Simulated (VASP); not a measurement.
# Mg3Cd5O8 (P1) in VASP: relaxation of volume and atoms at fixed shape with PBEsol

Aim: the relaxation of volume and atoms at fixed shape of Mg3Cd5O8 with PBEsol.

Program: VASP 6.6.1. These are calculated values, not measurements. Logs are shortened: lines on timing, memory, paths and dates and some standing lists are left out, and cuts for length are marked.

### 1 The cell of the first run

The typed cell holds 64 atoms: a = 9.019 Å, b = 9.019 Å, c = 9.019 Å, α = 90.00°, β = 90.00°, γ = 90.00°.

### 2 Relaxation of volume and atoms at fixed shape, PBEsol

INCAR

```
SYSTEM = Mg3Cd5O8
  PREC = Accurate
  ENCUT = 600
  EDIFF = 1E-6
  ISMEAR = -1
  SIGMA = 0.05
  LREAL = Auto
  LASPH = .True.
  NELM = 100
  ALGO = Normal
  ISIF = 8
  LWAVE = .False.
  LCHARG = .False.
  GGA = PS
  IBRION = 2
  NSW = 100
  EDIFFG = -0.03
```

KPOINTS

```
Automatic mesh
0
Gamma
  1 1 1
  0.5 0.5 0.5
```

POSCAR

```
Mg3Cd5O8
1.0
    9.0192580000      0.0000000000      0.0000000000
    0.0000000000      9.0192580000      0.0000000000
    0.0000000000      0.0000000000      9.0192580000
O Cd Mg
32 20 12
Direct
    0.2494040000      0.0016930000      0.0001580000
    0.2494730000      0.0032890000      0.4936270000
    0.2541310000      0.5016660000      0.9939540000
    0.2503390000      0.5011020000      0.4967060000
    0.7479160000      0.0004640000      0.0053450000
    0.7505300000      0.9980050000      0.5009760000
    0.7431670000      0.5039490000      0.9964030000
    0.7493160000      0.4994180000      0.5044570000
    0.0011780000      0.2523540000      0.9980240000
    0.9998190000      0.2531460000      0.4977010000
    0.9997890000      0.7444980000      0.0002620000
    0.9976230000      0.7525850000      0.5002770000
    0.5011520000      0.2477150000      0.0015040000
    0.4988240000      0.2480970000      0.4984910000
    0.5015210000      0.7480040000      0.0010640000
    0.5019250000      0.7489060000      0.5012950000
    0.0032940000      0.0024760000      0.2509740000
    0.9991940000      0.0014900000      0.7442410000
    0.0000340000      0.4975460000      0.2526840000
    0.9955690000      0.5010100000      0.7502380000
    0.5009780000      0.0032660000      0.2480920000
    0.4997300000      0.9985360000      0.7481900000
    0.5032320000      0.5032570000      0.2511130000
    0.4978170000      0.5010370000      0.7503460000
    0.2502090000      0.2516970000      0.2483640000
    0.2525700000      0.2490910000      0.7477520000
    0.2521970000      0.7534310000      0.2498740000
    0.2510670000      0.7531550000      0.7495280000
    0.7477100000      0.2474760000      0.2484950000
    0.7464810000      0.2493280000      0.7480090000
    0.7475020000      0.7496230000      0.2515490000
    0.7511920000      0.7473590000      0.7488160000
    0.9999310000      0.0006900000      0.9982750000
    0.0016990000      0.0024390000      0.4984820000
    0.9987160000      0.4994010000      0.0009880000
    0.5019520000      0.5014840000      0.5050630000
    0.2488970000      0.2499860000      0.9977720000
    0.2499090000      0.7485130000      0.5004620000
    0.7538370000      0.2501110000      0.0014910000
    0.7517620000      0.2479550000      0.5001550000
    0.7510370000      0.7470740000      0.0059720000
    0.7476170000      0.7500790000      0.4994910000
    0.2518540000      0.9971040000      0.2524120000
    0.2444660000      0.9965100000      0.7499570000
    0.2492620000      0.5002580000      0.2444680000
    0.2534900000      0.4985880000      0.7503470000
    0.7540460000      0.0032860000      0.7504070000
    0.7512770000      0.5008880000      0.2489730000
    0.9991540000      0.2499430000      0.7502030000
    0.9963740000      0.7475310000      0.2516080000
    0.4985140000      0.7530080000      0.2468670000
    0.5015940000      0.7484200000      0.7496970000
    0.9985180000      0.5007110000      0.4992040000
    0.4975080000      0.0012510000      0.9974160000
    0.4981990000      0.0019010000      0.4989180000
    0.4999410000      0.4980890000      0.0016510000
    0.2511010000      0.2471900000      0.4980050000
    0.2437930000      0.7478010000      0.9985640000
    0.7546180000      0.9966730000      0.2508450000
    0.7505000000      0.5003640000      0.7508960000
    0.9966070000      0.2528060000      0.2481940000
    0.0027360000      0.7534360000      0.7477400000
    0.4981730000      0.2526620000      0.2522160000
    0.5004250000      0.2498940000      0.7488550000
```

Potentials or basis: VASP PAW PBE potentials, release 64 (O, Cd, Mg).

Started as:

```
$ cat potpaw_PBE.64/O/POTCAR potpaw_PBE.64/Cd/POTCAR potpaw_PBE.64/Mg/POTCAR > POTCAR
$ mpirun -np 1 vasp_std > vasp.out
```

OUTCAR:

```text
SYSTEM = Mg3Cd5O8
   PREC = Accurate
   ENCUT = 600
   EDIFF = 1E-6
   ISMEAR = -1
   LREAL = Auto
   LASPH = .True.
   NELM = 100
   ISIF = 8
   GGA = PS
   IBRION = 2
   NSW = 100
   EDIFFG = -0.03

 ion  position               nearest neighbor table
   1  0.249  0.002  0.000-  54 2.24  37 2.24  33 2.25  44 2.26  43 2.28  58 2.29
   2  0.249  0.003  0.494-  43 2.18  57 2.20  34 2.24  55 2.24  38 2.30  44 2.31
   3  0.254  0.502  0.994-  46 2.20  56 2.22  58 2.22  45 2.26  37 2.27  35 2.30
   4  0.250  0.501  0.497-  38 2.23  36 2.27  53 2.27  45 2.28  46 2.29  57 2.29
   5  0.748  0.000  0.005-  59 2.22  39 2.25  54 2.26  33 2.27  41 2.29  47 2.30
   6  0.751  0.998  0.501-  42 2.24  47 2.25  40 2.25  59 2.26  34 2.27  55 2.28
[... 76 lines left out ...]
  58  0.244  0.748  0.999-  11 2.20   3 2.22  28 2.25  27 2.27   1 2.29  15 2.32  62 3.14  35 3.15
                            45 3.15  33 3.17  44 3.17  46 3.17  50 3.19  51 3.21  43 3.21  56 3.23
  59  0.755  0.997  0.251-   5 2.22  31 2.23  17 2.24   6 2.26  29 2.26  21 2.29  50 3.13  41 3.15
                            34 3.16  42 3.16  33 3.18  61 3.18  51 3.19  40 3.19  39 3.21  55 3.22
  60  0.751  0.500  0.751-  20 2.21   7 2.22   8 2.22  32 2.23  30 2.26  24 2.28  36 3.15  52 3.17
                            35 3.18  49 3.18  53 3.19  64 3.19  39 3.19  42 3.20  56 3.20  41 3.20
  61  0.997  0.253  0.248-  19 2.21  29 2.25  10 2.25   9 2.26  17 2.26  25 2.29  39 3.12  48 3.15
                            35 3.15  40 3.17  59 3.18  53 3.18  45 3.19  34 3.19  33 3.20  37 3.21
  62  0.003  0.753  0.748-  12 2.23  18 2.24  28 2.24  32 2.27  20 2.28  11 2.28  44 3.09  58 3.14
                            38 3.15  33 3.17  34 3.18  47 3.18  53 3.20  42 3.21  60 3.22  46 3.22
  63  0.498  0.253  0.252-  14 2.22  25 2.24  21 2.25  29 2.25  23 2.26  13 2.26  57 3.14  56 3.16
                            45 3.17  55 3.17  48 3.20  40 3.20  36 3.20  43 3.20  37 3.21  54 3.23
  64  0.500  0.250  0.749-  30 2.22  26 2.24  14 2.26  24 2.27  22 2.27  13 2.28  36 3.16  46 3.16
                            54 3.17  55 3.18  40 3.19  57 3.19  47 3.19  37 3.19  60 3.19  56 3.20

  LATTYP: Found a simple cubic cell.
 ALAT       =     9.0192580000

  Lattice vectors:

 A1 = (   9.0192580000,   0.0000000000,   0.0000000000)
 A2 = (   0.0000000000,   9.0192580000,   0.0000000000)
 A3 = (   0.0000000000,   0.0000000000,   9.0192580000)

Analysis of symmetry for initial positions (statically):
=====================================================================
 Subroutine PRICEL returns:
 Original cell was already a primitive cell.

 Routine SETGRP: Setting up the symmetry group for a
 simple cubic supercell.

 Subroutine GETGRP returns: Found  1 space group operations
 (whereof  1 operations were pure point group operations)
 out of a pool of 48 trial point group operations.

The static configuration has the point symmetry C_1 .

Analysis of symmetry for dynamics (positions and initial velocities):
=====================================================================
 Subroutine PRICEL returns:
 Original cell was already a primitive cell.

 Routine SETGRP: Setting up the symmetry group for a
 simple cubic supercell.

 Subroutine GETGRP returns: Found  1 space group operations
 (whereof  1 operations were pure point group operations)
 out of a pool of 48 trial point group operations.

The dynamic configuration has the point symmetry C_1 .

 Subroutine INISYM returns: Found  1 space group operations
 (whereof  1 operations are pure point group operations),
 and found     1 'primitive' translations

----------------------------------------------------------------------------------------

                                     Primitive cell

  volume of cell :     733.6897

  direct lattice vectors                    reciprocal lattice vectors
     9.019258000  0.000000000  0.000000000     0.110873866  0.000000000  0.000000000
     0.000000000  9.019258000  0.000000000     0.000000000  0.110873866  0.000000000
     0.000000000  0.000000000  9.019258000     0.000000000  0.000000000  0.110873866

  length of vectors
     9.019258000  9.019258000  9.019258000     0.110873866  0.110873866  0.110873866

  position of ions in fractional coordinates (direct lattice)
     0.249404000  0.001693000  0.000158000
     0.249473000  0.003289000  0.493627000
     0.254131000  0.501666000  0.993954000
     0.250339000  0.501102000  0.496706000
     0.747916000  0.000464000  0.005345000
     0.750530000  0.998005000  0.500976000
[... 56 lines left out ...]
     0.498173000  0.252662000  0.252216000
[... 117 lines left out ...]
   LREAL  =      T    real-space projection
   EDIFFG = -.3E-01   stopping-criterion for IOM
   NSW    =    100    number of steps for IOM
   IBRION =      2    ionic relax: 0-MD 1-quasi-New 2-CG
   NFREE  =      1    steps in history (QN), initial steepest desc. (CG)
   ISIF   =      8    stress and relaxation
   ISYM   =      2    0-nonsym 1-usesym 2-fastsym
   POTIM  = 0.5000    time-step for ionic-motion
   TEBEG  =    0.0;   TEEND  =   0.0 temperature during run
   PSTRESS=    0.0 pullay stress
   NELECT =     456.0000    total number of electrons
   NUPDOWN=      -1.0000    fix difference up-down
   EMIN   =  10.00;   EMAX   =-10.00  energy-range for DOS
   EFERMI =   0.00;   METHOD = LEGACY
   ISMEAR =    -1;   SIGMA  =   0.05  broadening in eV -4-tet -1-fermi 0-gaus
   EFERMI_NEDOS =   21; number of points for ismear=-14 and -15
   IALGO  =     38    algorithm
   IMIX   =      4    mixing-type and parameters
     AMIX     =   0.40;   BMIX     =  1.00
     AMIX_MAG =   1.60;   BMIX_MAG =  1.00
  volume/ion in A,a.u.               =      11.46        77.36
  Fermi-wavevector in a.u.,A,eV,Ry     =   1.397094  2.640125 26.556827  1.951872
  Thomas-Fermi vector in A             =   2.520384
   LORBIT       =      0    0 simple, 1 ext, 2 COOP (PROOUT), +10 PAW based schemes
   GGA     = PS    functional components
   LHFCALC =     F    Hartree Fock is set to
   AEXX    =    0.0000 exact exchange contribution
   IVDW    =     0    specifies the selected vdW correction
   LEPSILON=     F    determine dielectric tensor
   LRPA    =     F    only Hartree local field effects (RPA)
 conjugate gradient relaxation of ions
 non-spin polarized calculation
  energy-cutoff  :      600.00
  volume of cell :      733.69
 maximum number of plane-waves:     24464
 NGX is ok and might be reduce to    72

--------------------------------------- Ionic step        1  -------------------------------------------

 number of electron     456.0000020 magnetization

 Free energy of the ion-electron system (eV)
  ---------------------------------------------------
  ext. energy  EPLUGINS =         0.00000000
  ---------------------------------------------------
  free energy    TOTEN  =      -310.70772916 eV

  energy without entropy =     -310.70772916  energy(sigma->0) =     -310.70772916

 E-fermi :   3.6604     XC(G=0): -11.8088

 val. band max:        2.4335800622   @ k =   0.5000   0.5000   0.5000
 cond. band min:       5.9670664537   @ k =   0.5000   0.5000   0.5000
 fundamental gap:      3.5334863915
 Fermi energy:         3.6603995306

 k-point     1 :       0.5000    0.5000    0.5000
  band No.  band energies     occupation
      1     -14.7587      2.00000
      2     -14.6848      2.00000
      3     -14.6198      2.00000
      4     -14.5398      2.00000
      5     -14.5034      2.00000
      6     -14.4597      2.00000
[... 232 lines left out ...]
    239       8.8732      0.00000
    240       8.9202      0.00000
 [bands above 240 left out]

------------------------ aborting loop because EDIFF is reached ----------------------------------------

  FORCE on cell =-STRESS in cart. coord.  units (eV):
  Direction    XX          YY          ZZ          XY          YZ          ZX
  --------------------------------------------------------------------------------------
  -------------------------------------------------------------------------------------
  Total       33.8034320     34.0694990     34.0337744     -0.0831422      0.2885596     -0.4244885
  in kB       73.8174344     74.3984519     74.3204392     -0.1815598      0.6301351     -0.9269667
  external PRESSURE =      74.1787752 kB  Pullay stress =       0.0000000 kB
[... 275 lines left out ...]
  FREE ENERGIE OF THE ION-ELECTRON SYSTEM (eV)
  ---------------------------------------------------
  free  energy   TOTEN  =      -313.7879463100 eV

  energy  without entropy=     -313.7879463099  energy(sigma->0) =     -313.78794631

[... ionic steps 4 to 13 ...]

--------------------------------------- Ionic step       14  -------------------------------------------

 number of electron     455.9999983 magnetization

------------------------ aborting loop because EDIFF is reached ----------------------------------------
[... 191 lines left out ...]
--------------------------------------- Ionic step       16  -------------------------------------------

 number of electron     455.9999985 magnetization

 Free energy of the ion-electron system (eV)
  ---------------------------------------------------
  ext. energy  EPLUGINS =         0.00000000
  ---------------------------------------------------
  free energy    TOTEN  =      -315.45450079 eV

  energy without entropy =     -315.45450079  energy(sigma->0) =     -315.45450079

 E-fermi :   3.2862     XC(G=0): -11.6976

 val. band max:        1.9884914725   @ k =   0.5000   0.5000   0.5000
 cond. band min:       5.1979384072   @ k =   0.5000   0.5000   0.5000
 fundamental gap:      3.2094469348
 Fermi energy:         3.2861541167

 k-point     1 :       0.5000    0.5000    0.5000
  band No.  band energies     occupation
      1     -14.6817      2.00000
      2     -14.6634      2.00000
      3     -14.6382      2.00000
      4     -14.6273      2.00000
      5     -14.5747      2.00000
      6     -14.5519      2.00000
[... 232 lines left out ...]
    239       7.6554      0.00000
    240       7.6841      0.00000
 [bands above 240 left out]

------------------------ aborting loop because EDIFF is reached ----------------------------------------

  FORCE on cell =-STRESS in cart. coord.  units (eV):
  Direction    XX          YY          ZZ          XY          YZ          ZX
  --------------------------------------------------------------------------------------
  -------------------------------------------------------------------------------------
  Total       -0.0658062      0.0661605      0.5414134     -0.2103453     -0.8238309     -0.1091935
  in kB       -0.1402666      0.1410217      1.1540283     -0.4483533     -1.7560043     -0.2327472
  external PRESSURE =       0.3849278 kB  Pullay stress =       0.0000000 kB
[... 79 lines left out ...]
  FREE ENERGIE OF THE ION-ELECTRON SYSTEM (eV)
  ---------------------------------------------------
  free  energy   TOTEN  =      -315.4545007923 eV

  energy  without entropy=     -315.4545007923  energy(sigma->0) =     -315.45450079

 reached required accuracy - stopping structural energy minimisation
```

It took 1.7 h on 1 thread of Oxide Virtual Turin-like, shared host; peak memory 0.95 GiB.

What came out:

| Item | Value |
| --- | --- |
| Free energy | -315.4545 eV |
| Relaxed volume | 11.74 Å³/atom |
| Relaxed cell | a = 9.092 Å, b = 9.092 Å, c = 9.092 Å, α = 90.00°, β = 90.00°, γ = 90.00° |
| Space group after relaxing (to 0.1 Å) | P1 (No. 1) |
| Energy gained by relaxing | 74.2 meV/atom |
| Ionic steps | 16 |
| Pressure after relaxing | 0.0 GPa |
| Largest force after relaxing | 0.016 eV/Å |
| Band gap on the k mesh | 3.21 eV |

Forces in eV/Å, atoms in the order of the input:
```
O   -0.005 -0.001  0.001
O   -0.005  0.001 -0.001
O   -0.002 -0.001  0.001
O   -0.001 -0.006  0.003
O    0.003  0.004  0.002
O   -0.005  0.000 -0.006
O    0.013 -0.002 -0.004
O    0.005  0.003  0.008
O    0.004 -0.001  0.010
O    0.000 -0.002  0.012
O    0.004 -0.011 -0.002
O    0.002 -0.002  0.003
O    0.003  0.009  0.000
O   -0.006  0.004 -0.004
O   -0.007  0.012 -0.008
O   -0.004  0.002 -0.007
O   -0.004 -0.003  0.004
O   -0.004 -0.011  0.000
O   -0.005  0.000  0.005
O    0.000 -0.009  0.002
O    0.004  0.007 -0.006
O    0.003 -0.002  0.008
O   -0.001  0.013  0.000
O    0.012  0.006 -0.007
O   -0.002  0.004  0.005
O   -0.003 -0.004  0.005
O   -0.007 -0.003  0.000
O    0.002 -0.008  0.003
O   -0.006 -0.005  0.003
O    0.007  0.000 -0.002
O   -0.005  0.004 -0.003
O    0.005 -0.004 -0.007
Cd  -0.001 -0.001 -0.001
Cd  -0.004  0.004  0.013
Cd   0.005 -0.014 -0.002
Cd   0.002  0.004  0.005
Cd   0.003 -0.002  0.000
Cd  -0.002 -0.002  0.000
Cd   0.001  0.002 -0.002
Cd  -0.004  0.005  0.000
Cd   0.001  0.003 -0.004
Cd   0.000 -0.001 -0.007
Cd  -0.003  0.001 -0.002
Cd  -0.004 -0.005  0.007
Cd   0.001  0.004  0.000
Cd   0.012  0.000 -0.003
Cd  -0.001  0.004 -0.001
Cd   0.002  0.006  0.000
Cd  -0.001  0.000  0.000
Cd  -0.004 -0.013  0.008
Cd  -0.002  0.007 -0.010
Cd   0.001 -0.007 -0.007
Mg   0.000  0.007  0.001
Mg   0.000  0.003 -0.007
Mg  -0.003 -0.005 -0.004
Mg   0.000  0.003 -0.005
Mg  -0.009  0.000  0.003
Mg  -0.004 -0.004 -0.003
Mg   0.001 -0.004 -0.001
Mg   0.008  0.005  0.000
Mg   0.002 -0.004  0.002
Mg   0.006  0.005 -0.003
Mg   0.004  0.008  0.009
Mg   0.002 -0.004 -0.005
```

The path:
| step | energy change (eV) | largest force (eV/Å) | pressure (GPa) | volume (Å³) |
| --- | --- | --- | --- | --- |
| 1 | 0.0000 | 2.6007 | 7.42 | 733.69 |
| 2 | -3.0289 | 0.8065 | -6.03 | 791.50 |
| 3 | -3.0802 | 0.9063 | -4.72 | 784.15 |
| 4 | -4.3722 | 0.5631 | -1.29 | 760.12 |
| 5 | -4.5388 | 0.4323 | 0.80 | 748.14 |
| 6 | -4.6783 | 0.2395 | 0.12 | 751.14 |
| 7 | -4.6985 | 0.2701 | -0.22 | 752.77 |
| 8 | -4.7255 | 0.1083 | 0.15 | 751.09 |
| 9 | -4.7292 | 0.1309 | 0.36 | 750.13 |
| 10 | -4.7383 | 0.0903 | -0.23 | 753.13 |
| 11 | -4.7383 | 0.0914 | -0.22 | 753.09 |
| 12 | -4.7434 | 0.0413 | -0.03 | 752.03 |
| 13 | -4.7438 | 0.0446 | 0.06 | 751.57 |
| 14 | -4.7456 | 0.0337 | 0.00 | 751.89 |
| 15 | -4.7459 | 0.0309 | -0.04 | 752.06 |
| 16 | -4.7468 | 0.0162 | 0.04 | 751.66 |

Final structure:
```
O Cd Mg
1.0
     9.09231    0.00000    0.00000
     0.00000    9.09231    0.00000
     0.00000    0.00000    9.09231
O Cd Mg
32 20 12
Direct
  0.26736 0.98666 0.99989
  0.26383 0.01227 0.49828
  0.26705 0.51348 0.99827
  0.24028 0.48871 0.49993
  0.73219 0.99878 0.01263
  0.73304 0.00077 0.48697
  0.73532 0.50165 0.98716
  0.75958 0.50012 0.51255
  0.00493 0.25152 0.01501
  0.01518 0.26063 0.48929
  0.01593 0.74851 0.98715
  0.00372 0.73555 0.51228
  0.49667 0.24781 0.00049
  0.48734 0.24056 0.49606
  0.48693 0.75164 0.99832
  0.49563 0.76630 0.50079
  0.98253 0.01619 0.25119
  0.99498 0.98828 0.74825
  0.99553 0.48576 0.26351
  0.98594 0.50689 0.73942
  0.51124 0.01641 0.24769
  0.50338 0.01689 0.75214
  0.50363 0.48130 0.23619
  0.51343 0.48602 0.76001
  0.25095 0.24924 0.26181
  0.26230 0.25092 0.73554
  0.24683 0.75092 0.23483
  0.23587 0.74914 0.76137
  0.74943 0.23926 0.25079
  0.73950 0.26275 0.74914
  0.75170 0.76581 0.24944
  0.76349 0.73619 0.75099
  0.99986 0.99774 0.00207
  0.99981 0.00128 0.49776
  0.99986 0.50160 0.99867
  0.50000 0.49501 0.50081
  0.25314 0.25015 0.00034
  0.24870 0.75057 0.50101
  0.74754 0.24995 0.00083
  0.74900 0.25002 0.49896
  0.74820 0.75050 0.99853
  0.75109 0.75102 0.50160
  0.25183 0.00261 0.24870
  0.25282 0.99971 0.74929
  0.24992 0.49788 0.24848
  0.25062 0.49999 0.74962
  0.74661 0.99955 0.74975
  0.74919 0.49762 0.24968
  0.00072 0.25235 0.74605
  0.99920 0.74979 0.25033
  0.49980 0.75397 0.24687
  0.50036 0.74994 0.75218
  0.00007 0.49659 0.50248
  0.49976 0.00507 0.00280
  0.49931 0.00935 0.49509
  0.50047 0.49511 0.99696
  0.25302 0.25026 0.49682
  0.25354 0.75010 0.99621
  0.74400 0.00647 0.24967
  0.74910 0.49924 0.74994
  0.99982 0.25046 0.25591
  0.99981 0.74299 0.74984
  0.49933 0.24651 0.24963
  0.50018 0.25034 0.74983
```

Caveat: the k points lie up to 0.69 Å⁻¹ apart in the final cell; the PAW data sets were made with another functional, which shifts forces and pressure a little; a shifted mesh leaves out Γ, where band edges can lie. A k mesh can miss the band edges.
